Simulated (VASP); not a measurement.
# Co (Pm-3n) in VASP: notebook

Co is run at these levels: r2SCAN; tasks: single point.

All numbers are computed with VASP 6.6.1; they aren't measurements. Logs are shortened: lines on timing, memory, paths and dates and some standing lists are left out, and cuts for length are marked.

## (1) The cell of the first run

Symmetry: Pm-3n, No. 223, cubic system. The conventional cell has a = 4.341 Å, b = 4.341 Å, c = 4.341 Å, α = 90.00°, β = 90.00°, γ = 90.00°. Co (site symmetry m-3) has 12 Co at 2.43 Å within 3.2 Å. Within 2.9 Å of Co (site symmetry -4m2) lie 14 Co at 2.17 to 2.66 Å.

## (2) Single point, r2SCAN

Contents of POSCAR:

```
Co
1.0
    4.3408373927      0.0000000000      0.0000000000
    0.0000000000      4.3408373927      0.0000000000
    0.0000000000      0.0000000000      4.3408373927
Co
8
Direct
    0.0000000000      0.0000000000      1.0000000000
    0.5000000000      0.5000000000      0.5000000000
    0.2500000000      1.0000000000      0.5000000000
    0.7500000000      0.0000000000      0.5000000000
    0.5000000000      0.2500000000      0.0000000000
    0.5000000000      0.7500000000      1.0000000000
    1.0000000000      0.5000000000      0.2500000000
    1.0000000000      0.5000000000      0.7500000000
```

Contents of INCAR.step1:

```
SYSTEM = Co
PREC = Accurate
ENCUT = 520
ISMEAR = -1
SIGMA = 0.1
LREAL = .False.
LASPH = .True.
NELM = 100
NBANDS = 46
GGA = PE
ALGO = Normal
EDIFF = 1E-4
LWAVE = .True.
LCHARG = .False.
```

Contents of INCAR.step2:

```
SYSTEM = Co
PREC = Accurate
ENCUT = 520
EDIFF = 1E-6
ISMEAR = -1
SIGMA = 0.1
LREAL = .False.
LASPH = .True.
NELM = 100
ALGO = Normal
ISIF = 2
LWAVE = .False.
LCHARG = .False.
METAGGA = R2SCAN
LMIXTAU = .True.
NBANDS = 46
ISTART = 1
```

Contents of KPOINTS:

```
Automatic mesh
0
Gamma
  6 6 6
  0 0 0
```

Potentials or basis: VASP PAW PBE potentials, release 64 (Co).

Command:

```
> cat potpaw_PBE.64/Co/POTCAR > POTCAR
> cp INCAR.step1 INCAR
> mpirun -np 1 vasp_std > vasp.out
> cp INCAR.step2 INCAR
> mpirun -np 1 vasp_std > vasp.out
```

OUTCAR:

```text
SYSTEM = Co
   PREC = Accurate
   ENCUT = 520
   EDIFF = 1E-6
   ISMEAR = -1
   LREAL = .False.
   LASPH = .True.
   NELM = 100
   ISIF = 2
   METAGGA = R2SCAN
   ISTART = 1

 ion  position               nearest neighbor table
   1  0.000  0.000  0.000-   3 2.43   4 2.43   5 2.43   6 2.43   7 2.43   8 2.43   3 2.43   4 2.43
                             7 2.43   8 2.43   5 2.43   6 2.43
   2  0.500  0.500  0.500-   3 2.43   4 2.43   5 2.43   6 2.43   7 2.43   8 2.43   5 2.43   6 2.43
                             3 2.43   4 2.43   7 2.43   8 2.43
   3  0.250  0.000  0.500-   4 2.17   4 2.17   1 2.43   1 2.43   2 2.43   2 2.43   8 2.66   5 2.66
                             5 2.66   6 2.66   6 2.66   7 2.66   8 2.66   7 2.66
   4  0.750  0.000  0.500-   3 2.17   3 2.17   1 2.43   1 2.43   2 2.43   2 2.43   8 2.66   5 2.66
                             5 2.66   6 2.66   6 2.66   7 2.66   8 2.66   7 2.66
   5  0.500  0.250  0.000-   6 2.17   6 2.17   1 2.43   2 2.43   2 2.43   1 2.43   8 2.66   4 2.66
                             3 2.66   4 2.66   3 2.66   7 2.66   7 2.66   8 2.66
   6  0.500  0.750  0.000-   5 2.17   5 2.17   1 2.43   2 2.43   2 2.43   1 2.43   8 2.66   4 2.66
                             3 2.66   4 2.66   3 2.66   7 2.66   7 2.66   8 2.66
   7  0.000  0.500  0.250-   8 2.17   8 2.17   1 2.43   2 2.43   1 2.43   2 2.43   3 2.66   4 2.66
                             5 2.66   3 2.66   4 2.66   6 2.66   5 2.66   6 2.66
   8  0.000  0.500  0.750-   7 2.17   7 2.17   1 2.43   2 2.43   1 2.43   2 2.43   3 2.66   4 2.66
                             5 2.66   3 2.66   4 2.66   6 2.66   5 2.66   6 2.66

  LATTYP: Found a simple cubic cell.
 ALAT       =     4.3408373927

  Lattice vectors:

 A1 = (   4.3408373927,   0.0000000000,   0.0000000000)
 A2 = (   0.0000000000,   4.3408373927,   0.0000000000)
 A3 = (   0.0000000000,   0.0000000000,   4.3408373927)

Analysis of symmetry for initial positions (statically):
=====================================================================
 Subroutine PRICEL returns:
 Original cell was already a primitive cell.

 Routine SETGRP: Setting up the symmetry group for a
 simple cubic supercell.

 Subroutine GETGRP returns: Found 48 space group operations
 (whereof 24 operations were pure point group operations)
 out of a pool of 48 trial point group operations.

The static configuration has the point symmetry T_h .
 The point group associated with its full space group is O_h .

Analysis of symmetry for dynamics (positions and initial velocities):
=====================================================================
 Subroutine PRICEL returns:
 Original cell was already a primitive cell.

 Routine SETGRP: Setting up the symmetry group for a
 simple cubic supercell.

 Subroutine GETGRP returns: Found 48 space group operations
 (whereof 24 operations were pure point group operations)
 out of a pool of 48 trial point group operations.

The dynamic configuration has the point symmetry T_h .
 The point group associated with its full space group is O_h .

 Subroutine INISYM returns: Found 48 space group operations
 (whereof 24 operations are pure point group operations),
 and found     1 'primitive' translations

----------------------------------------------------------------------------------------

                                     Primitive cell

  volume of cell :      81.7938

  direct lattice vectors                    reciprocal lattice vectors
     4.340837393  0.000000000  0.000000000     0.230370297  0.000000000  0.000000000
     0.000000000  4.340837393  0.000000000     0.000000000  0.230370297  0.000000000
     0.000000000  0.000000000  4.340837393     0.000000000  0.000000000  0.230370297

  length of vectors
     4.340837393  4.340837393  4.340837393     0.230370297  0.230370297  0.230370297

  position of ions in fractional coordinates (direct lattice)
     0.000000000  0.000000000  0.000000000
     0.500000000  0.500000000  0.500000000
     0.250000000  0.000000000  0.500000000
     0.750000000  0.000000000  0.500000000
     0.500000000  0.250000000  0.000000000
     0.500000000  0.750000000  0.000000000
     0.000000000  0.500000000  0.250000000
     0.000000000  0.500000000  0.750000000

  ion indices of the primitive-cell ions
   primitive index   ion index
                 1           1
                 2           2
                 3           3
                 4           4
                 5           5
                 6           6
                 7           7
                 8           8

----------------------------------------------------------------------------------------

 KPOINTS: Automatic mesh

Automatic generation of k-mesh.
 Grid dimensions read from file:
 generate k-points for:    6    6    6

 Generating k-lattice:

  Cartesian coordinates                     Fractional coordinates (reciprocal lattice)
     0.038395050  0.000000000  0.000000000     0.166666667  0.000000000  0.000000000
     0.000000000  0.038395050  0.000000000     0.000000000  0.166666667  0.000000000
     0.000000000  0.000000000  0.038395050     0.000000000  0.000000000  0.166666667

  Length of vectors
     0.038395050  0.038395050  0.038395050

  Shift w.r.t. Gamma in fractional coordinates (k-lattice)
     0.000000000  0.000000000  0.000000000

 Subroutine IBZKPT returns following result:
 ===========================================

 Found     20 irreducible k-points:

 Following reciprocal coordinates:
            Coordinates               Weight
  0.000000  0.000000  0.000000      1.000000
  0.166667  0.000000  0.000000      6.000000
  0.333333  0.000000  0.000000      6.000000
  0.500000  0.000000  0.000000      3.000000
  0.166667  0.166667  0.000000     12.000000
  0.333333  0.166667  0.000000     24.000000
[... 12 lines left out ...]
  0.500000  0.500000  0.333333      6.000000
  0.500000  0.500000  0.500000      1.000000
   k-points           NKPTS =     20   k-points in BZ     NKDIM =     20   number of bands    NBANDS=     46
   number of dos      NEDOS =    301   number of ions     NIONS =      8
   total plane-waves  NPLWV =  32768
   dimension x,y,z NGX =    32 NGY =   32 NGZ =   32
   dimension x,y,z NGXF=    64 NGYF=   64 NGZF=   64
   ions per type =               8
   NGX,Y,Z   is equivalent  to a cutoff of  12.26, 12.26, 12.26 a.u.
   NGXF,Y,Z  is equivalent  to a cutoff of  24.51, 24.51, 24.51 a.u.
 SYSTEM =  Co
   PREC   = accura    normal or accurate (medium, high low for compatibility)
   ISTART =      1    job   : 0-new  1-cont  2-samecut
   ICHARG =      0    charge: 1-file 2-atom 10-const
   ISPIN  =      1    spin polarized calculation?
   LNONCOLLINEAR =      F non collinear calculations
   LSORBIT =      F    spin-orbit coupling
   LASPH  =      T    aspherical Exc in radial PAW
   ENCUT  =  520.0 eV  38.22 Ry    6.18 a.u.   8.07  8.07  8.07*2*pi/ulx,y,z
   NELM   =    100;   NELMIN=  2; NELMDL=  0     # of ELM steps
   EDIFF  = 0.1E-05   stopping-criterion for ELM
   LREAL  =      F    real-space projection
[... 7 lines left out ...]
   TEBEG  =    0.0;   TEEND  =   0.0 temperature during run
   PSTRESS=    0.0 pullay stress
   NELECT =      72.0000    total number of electrons
   NUPDOWN=      -1.0000    fix difference up-down
   EMIN   =  10.00;   EMAX   =-10.00  energy-range for DOS
   EFERMI =   0.00;   METHOD = LEGACY
   ISMEAR =    -1;   SIGMA  =   0.10  broadening in eV -4-tet -1-fermi 0-gaus
   EFERMI_NEDOS =   21; number of points for ismear=-14 and -15
   IALGO  =     38    algorithm
   IMIX   =      4    mixing-type and parameters
     AMIX     =   0.40;   BMIX     =  1.00
     AMIX_MAG =   1.60;   BMIX_MAG =  1.00
  volume/ion in A,a.u.               =      10.22        69.00
  Fermi-wavevector in a.u.,A,eV,Ry     =   1.568961  2.964906 33.492626  2.461639
  Thomas-Fermi vector in A             =   2.670914
   LORBIT       =      0    0 simple, 1 ext, 2 COOP (PROOUT), +10 PAW based schemes
   METAGGA = R2SCAN    functional components
   LHFCALC =     F    Hartree Fock is set to
   AEXX    =    0.0000 exact exchange contribution
   IVDW    =     0    specifies the selected vdW correction
   LEPSILON=     F    determine dielectric tensor
   LRPA    =     F    only Hartree local field effects (RPA)
 non-spin polarized calculation
  energy-cutoff  :      520.00
  volume of cell :       81.79
 maximum number of plane-waves:      2272
   NGX = 17   NGY = 17   NGZ = 17

 number of electron      72.0000009 magnetization

 Free energy of the ion-electron system (eV)
  ---------------------------------------------------
  ext. energy  EPLUGINS =         0.00000000
  ---------------------------------------------------
  free energy    TOTEN  =      -100.58081759 eV

  energy without entropy =      -99.82874673  energy(sigma->0) =     -100.20478216

 E-fermi :  10.8914     XC(G=0): -14.9941

 val. band max:       10.8821704868   @ k =   0.5000   0.3333   0.1667
 cond. band min:      10.8989635419   @ k =   0.1667   0.1667   0.1667
 fundamental gap:      0.0167930551
 Fermi energy:        10.8914361115

 k-point     1 :       0.0000    0.0000    0.0000
  band No.  band energies     occupation
      1       1.2685      2.00000
      2       5.7058      2.00000
      3       5.7058      2.00000
      4       6.5022      2.00000
      5       6.8166      2.00000
      6       6.8166      2.00000
[... 38 lines left out ...]
     45      14.7483      0.00000
     46      14.7483      0.00000

 k-point     2 :       0.1667    0.0000    0.0000
  band No.  band energies     occupation
      1       1.5212      2.00000
      2       5.5119      2.00000
      3       5.8628      2.00000
      4       6.1184      2.00000
      5       6.7655      2.00000
      6       6.7655      2.00000
[... 38 lines left out ...]
     45      14.5990      0.00000
     46      14.9060      0.00000

 k-point     3 :       0.3333    0.0000    0.0000
  band No.  band energies     occupation
      1       2.2528      2.00000
      2       4.6498      2.00000
      3       5.8250      2.00000
      4       6.0586      2.00000
      5       6.7048      2.00000
      6       6.7048      2.00000
[... 38 lines left out ...]
     45      14.2972      0.00000
     46      14.6290      0.00000

 k-point     4 :       0.5000    0.0000    0.0000
  band No.  band energies     occupation
      1       3.3708      2.00000
      2       3.3708      2.00000
      3       5.9010      2.00000
      4       5.9010      2.00000
      5       6.7027      2.00000
      6       6.7027      2.00000
[... 724 lines left out ...]
     45      12.5880      0.00000
     46      12.5880      0.00000

 k-point    19 :       0.5000    0.5000    0.3333
  band No.  band energies     occupation
      1       5.5082      2.00000
      2       5.5504      2.00000
      3       5.5751      2.00000
      4       5.5751      2.00000
      5       6.1600      2.00000
      6       6.3806      2.00000
[... 38 lines left out ...]
     45      12.5597      0.00000
     46      13.1976      0.00000

 k-point    20 :       0.5000    0.5000    0.5000
  band No.  band energies     occupation
      1       5.9587      2.00000
      2       5.9587      2.00000
      3       5.9587      2.00000
      4       5.9587      2.00000
      5       5.9587      2.00000
      6       5.9587      2.00000
[... 38 lines left out ...]
     45      11.9976      0.00003
     46      11.9976      0.00003

------------------------ aborting loop because EDIFF is reached ----------------------------------------

  FORCE on cell =-STRESS in cart. coord.  units (eV):
  Direction    XX          YY          ZZ          XY          YZ          ZX
  --------------------------------------------------------------------------------------
  -------------------------------------------------------------------------------------
  Total        0.1125856      0.1125856      0.1125856      0.0000000      0.0000000      0.0000000
  in kB        2.2053263      2.2053263      2.2053263      0.0000000      0.0000000      0.0000000
  external PRESSURE =       2.2053263 kB  Pullay stress =       0.0000000 kB

 VOLUME and BASIS-vectors are now :
 -----------------------------------------------------------------------------
  energy-cutoff  :      520.00
  volume of cell :       81.79
      direct lattice vectors                 reciprocal lattice vectors
     4.340837393  0.000000000  0.000000000     0.230370297  0.000000000  0.000000000
     0.000000000  4.340837393  0.000000000     0.000000000  0.230370297  0.000000000
     0.000000000  0.000000000  4.340837393     0.000000000  0.000000000  0.230370297

 POSITION                                       TOTAL-FORCE (eV/Angst)
 -----------------------------------------------------------------------------------
      0.00000      0.00000      0.00000         0.000000     -0.000000      0.000000
      2.17042      2.17042      2.17042         0.000000     -0.000000      0.000000
      1.08521      0.00000      2.17042         0.000000      0.000000     -0.000000
      3.25563      0.00000      2.17042        -0.000000      0.000000     -0.000000
      2.17042      1.08521      0.00000         0.000000     -0.000000     -0.000000
      2.17042      3.25563      0.00000        -0.000000     -0.000000      0.000000
      0.00000      2.17042      1.08521         0.000000     -0.000000      0.000000
      0.00000      2.17042      3.25563        -0.000000      0.000000      0.000000
 -----------------------------------------------------------------------------------
    total drift:                                0.000000     -0.000000      0.000000

  FREE ENERGIE OF THE ION-ELECTRON SYSTEM (eV)
  ---------------------------------------------------
  free  energy   TOTEN  =      -100.5808175921 eV

  energy  without entropy=      -99.8287467295  energy(sigma->0) =     -100.20478216
```

Run time: 5.2 min. Hardware: 1 thread of Intel Xeon 8259CL, shared host; peak memory 0.21 GiB.

Results:

* Free energy: -100.5808 eV
* Pressure: 0.2 GPa
* Band gap on the k mesh: zero (bands 36 and 37 overlap by 0.23 eV)

Caveat: the PAW data sets were made with another functional, which shifts forces and pressure a little; the run has no spin polarisation. Spin polarisation is off, so any magnetic state and its effect on volume and gap are missing.

(Part 1 of 2 ends here.)
